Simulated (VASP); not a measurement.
**GaSi62 (a cell with a defect): relaxation of the atoms with LDA**

GaSi62 (a cell with a defect):

```
Si Ga
1.0
    10.86000    0.00000    0.00000
     0.00000   10.86000    0.00000
     0.00000    0.00000   10.86000
Si Ga
62 1
Direct
  0.50000 0.00000 0.00000
  0.87500 0.37500 0.12500
  0.75000 0.00000 0.25000
  0.87500 0.12500 0.37500
  0.00000 0.00000 0.00000
  0.12500 0.12500 0.12500
  0.25000 0.25000 0.00000
  0.37500 0.37500 0.12500
  0.50000 0.50000 0.00000
  0.62500 0.62500 0.12500
  0.75000 0.75000 0.00000
  0.87500 0.87500 0.12500
  0.25000 0.00000 0.25000
  0.37500 0.12500 0.37500
  0.50000 0.25000 0.25000
  0.62500 0.37500 0.37500
  0.75000 0.50000 0.25000
  0.87500 0.62500 0.37500
  0.50000 0.00000 0.50000
  0.62500 0.12500 0.62500
  0.75000 0.25000 0.50000
  0.87500 0.37500 0.62500
  0.75000 0.00000 0.75000
  0.87500 0.12500 0.87500
  0.00000 0.50000 0.00000
  0.12500 0.62500 0.12500
  0.25000 0.75000 0.00000
  0.37500 0.87500 0.12500
  0.00000 0.25000 0.25000
  0.12500 0.37500 0.37500
  0.25000 0.50000 0.25000
  0.37500 0.62500 0.37500
  0.50000 0.75000 0.25000
  0.62500 0.87500 0.37500
  0.00000 0.00000 0.50000
  0.12500 0.12500 0.62500
  0.25000 0.25000 0.50000
  0.37500 0.37500 0.62500
  0.50000 0.50000 0.50000
  0.62500 0.62500 0.62500
  0.75000 0.75000 0.50000
  0.87500 0.87500 0.62500
  0.25000 0.00000 0.75000
  0.37500 0.12500 0.87500
  0.50000 0.25000 0.75000
  0.62500 0.37500 0.87500
  0.75000 0.50000 0.75000
  0.87500 0.62500 0.87500
  0.00000 0.75000 0.25000
  0.12500 0.87500 0.37500
  0.00000 0.50000 0.50000
  0.12500 0.62500 0.62500
  0.25000 0.75000 0.50000
  0.37500 0.87500 0.62500
  0.00000 0.25000 0.75000
  0.12500 0.37500 0.87500
  0.25000 0.50000 0.75000
  0.37500 0.62500 0.87500
  0.50000 0.75000 0.75000
  0.62500 0.87500 0.87500
  0.00000 0.75000 0.75000
  0.12500 0.87500 0.87500
  0.75000 0.25000 0.00000
```

* Program: VASP 6.6.1
* Task: relaxation of the atoms
* Functional: LDA
* Potentials or basis: VASP PAW LDA potentials, release 64 (Si, Ga_d)
* Cutoff: 520 eV
* k mesh: 1 × 1 × 1
* Occupations: gaussian, width 0.02 eV
* Spin: collinear spin
* Dipole correction: no
* Charge: 2
* Further INCAR settings: LREAL = Auto; ALGO = Normal; EDIFF = 1e-06; IBRION = 2; EDIFFG = -0.03; NSW = 80; NELECT = 259.0

```json
{
 "Energy gained by relaxing": "2.5 meV/atom",
 "Ionic steps": "14",
 "Largest force after relaxing": "0.020 eV/Å",
 "Net moment": "0.87 μB per cell",
 "Valence electrons inside the program's atomic spheres": "Si 1.64, 1.71, 1.69, 1.70 (each value once); Ga 11.70"
}
```

Forces in eV/Å, atoms in the order of the input:
```
Si  -0.006 -0.006 -0.002
Si   0.010  0.010  0.005
Si   0.002 -0.006  0.006
Si  -0.006 -0.006 -0.001
Si  -0.013  0.001  0.000
Si   0.008 -0.004  0.004
Si   0.009 -0.003  0.003
Si   0.001 -0.006  0.006
Si   0.001 -0.013  0.000
Si  -0.004  0.008  0.004
Si  -0.003  0.009  0.003
Si  -0.006  0.001  0.006
Si   0.000  0.002 -0.002
Si   0.001 -0.001 -0.001
Si  -0.006  0.002  0.006
Si  -0.006 -0.006 -0.001
Si   0.000 -0.013 -0.001
Si   0.003  0.000  0.000
Si   0.002  0.002  0.000
Si  -0.004 -0.004 -0.008
Si  -0.003 -0.003 -0.009
Si   0.005  0.005 -0.018
Si   0.000  0.001  0.013
Si   0.010 -0.005 -0.010
Si   0.006  0.006 -0.001
Si   0.004  0.004  0.009
Si   0.001  0.001  0.000
Si   0.001  0.001  0.001
Si  -0.013  0.000 -0.001
Si   0.000  0.003  0.000
Si  -0.004 -0.007 -0.008
Si  -0.001 -0.012  0.001
Si   0.002  0.000 -0.002
Si  -0.001  0.001 -0.001
Si  -0.007  0.008  0.004
Si   0.004 -0.009 -0.004
Si   0.001  0.000 -0.001
Si   0.000  0.003  0.000
Si   0.008 -0.007  0.004
Si  -0.009  0.004 -0.004
Si   0.000  0.001 -0.001
Si   0.003  0.000  0.000
Si  -0.004  0.008  0.007
Si   0.001 -0.006  0.006
Si   0.001  0.000  0.013
Si  -0.005  0.010 -0.010
Si   0.001  0.006 -0.006
Si   0.005  0.018 -0.005
Si  -0.007 -0.004 -0.008
Si  -0.012 -0.001  0.001
Si  -0.008 -0.008 -0.014
Si  -0.006 -0.006  0.006
Si  -0.002 -0.002  0.002
Si  -0.001 -0.001  0.012
Si   0.006  0.001 -0.006
Si   0.018  0.005 -0.005
Si   0.014 -0.008  0.008
Si   0.000  0.000 -0.003
Si   0.008 -0.004  0.007
Si  -0.006  0.001  0.006
Si  -0.008  0.014  0.008
Si   0.000  0.000 -0.003
Ga   0.009  0.009 -0.009
```

Step by step:
```tsv
step	energy change (eV)	largest force (eV/Å)	pressure (GPa)
1	0.0000	0.7239	-3.43
2	-0.1103	0.1769	-3.44
3	-0.1120	0.1680	-3.43
4	-0.1279	0.1876	-3.43
5	-0.1319	0.2024	-3.43
6	-0.1408	0.1800	-3.42
7	-0.1453	0.1499	-3.41
8	-0.1522	0.1184	-3.40
9	-0.1532	0.1003	-3.39
10	-0.1558	0.0791	-3.39
11	-0.1569	0.0635	-3.38
12	-0.1590	0.0383	-3.37
13	-0.1594	0.0412	-3.36
14	-0.1604	0.0197	-3.36
```

Final structure:
```xyz
63
Lattice="10.8600 0.0000 0.0000 0.0000 10.8600 0.0000 0.0000 0.0000 10.8600" Properties=species:S:1:pos:R:3 pbc="T T T"
Si    5.4336    0.0036   10.8554
Si    9.5150    4.0850    1.4416
Si    8.1496    0.0036    2.7114
Si    9.4898    1.3680    4.0642
Si    0.0247   10.8429   10.8565
Si    1.3556    1.3544    1.3606
Si    2.7130    2.7247   10.8503
Si    4.0808    4.0598    1.3470
Si    5.4129    5.4547   10.8565
Si    6.7844    6.7856    1.3606
Si    8.1547    8.1430   10.8503
Si    9.4898    9.5108    1.3470
Si    2.7195    0.0073    2.7077
Si    4.0927    1.3526    4.0523
Si    5.4336    2.7196    2.7114
Si    6.7980    4.0598    4.0642
Si    8.1485    5.4547    2.7321
Si    9.4981    6.7905    4.0934
Si    5.4373    0.0073    5.4255
Si    6.7844    1.3544    6.7894
Si    8.1547    2.7247    5.4320
Si    9.4938    4.0638    6.8109
Si    8.1485   10.8429    8.1203
Si    9.5150    1.2734    9.4900
Si   10.8472    5.4172    0.0146
Si    1.3611    6.7911    1.3557
Si    2.7239    8.1539   10.8576
Si    4.0927    9.5227    1.3624
Si    0.0247    2.7185    2.7321
Si    1.3605    4.0681    4.0934
Si    2.7200    5.4259    2.7323
Si    4.0739    6.7884    4.0711
Si    5.4373    8.1495    2.7077
Si    6.7826    9.5227    4.0523
Si   10.8559   10.8427    5.4250
Si    1.3611    1.3593    6.7839
Si    2.7239    2.7174    5.4211
Si    4.0516    4.0681    6.7845
Si    5.4127    5.4259    5.4250
Si    6.7893    6.7911    6.7839
Si    8.1474    8.1539    5.4211
Si    9.4981    9.4816    6.7845
Si    2.7200   10.8427    8.1491
Si    4.0808    1.3680    9.5152
Si    5.4129    2.7185    8.1203
Si    6.7034    4.0850    9.4900
Si    8.1304    5.4172    8.1578
Si    9.4938    6.7641    9.5112
Si   10.8559    8.1500    2.7323
Si    1.3584    9.5039    4.0711
Si   10.8565    5.4265    5.4442
Si    1.3559    6.7859    6.7891
Si    2.7189    8.1489    5.4261
Si    4.0739    9.5039    6.7866
Si   10.8472    2.7004    8.1578
Si    1.3341    4.0638    9.5112
Si    2.7008    5.4265    8.1485
Si    4.0516    6.7905    9.5069
Si    5.4127    8.1500    8.1491
Si    6.7980    9.5108    9.5152
Si   10.8565    8.1308    8.1485
Si    1.3605    9.4816    9.5069
Ga    8.2384    2.8084   10.7666
```

Levels at points of the mesh, in eV from the Fermi level:
Spin up:
| k point | band 127 | band 128 | band 129 | band 130 | band 131 | band 132 | band 133 | band 134 |
| --- | --- | --- | --- | --- | --- | --- | --- | --- |
| (0.00, 0.00, 0.00) | -0.74 | -0.14 | -0.14 | -0.02 | 0.76 | 0.76 | 0.81 | 0.84 |
Spin down:
```
           k point  band 125  band 126  band 127  band 128  band 129  band 130  band 131  band 132  band 133  band 134
(0.00, 0.00, 0.00)     -1.02     -0.73     -0.73     -0.13     -0.13      0.02      0.77      0.77      0.82      0.85
```

Wall time 14 min on 1 × NVIDIA H100 80GB with 1 thread of AMD EPYC 7R13 Processor (Zen 3), on a shared host, peak memory 1.9 GiB.

Caveat: the k points lie up to 0.58 Å⁻¹ apart; the cell carries a net charge on a neutralising background, which shifts energy and pressure; the cell is charged against a uniform background, so pressure and absolute levels hang on convention.
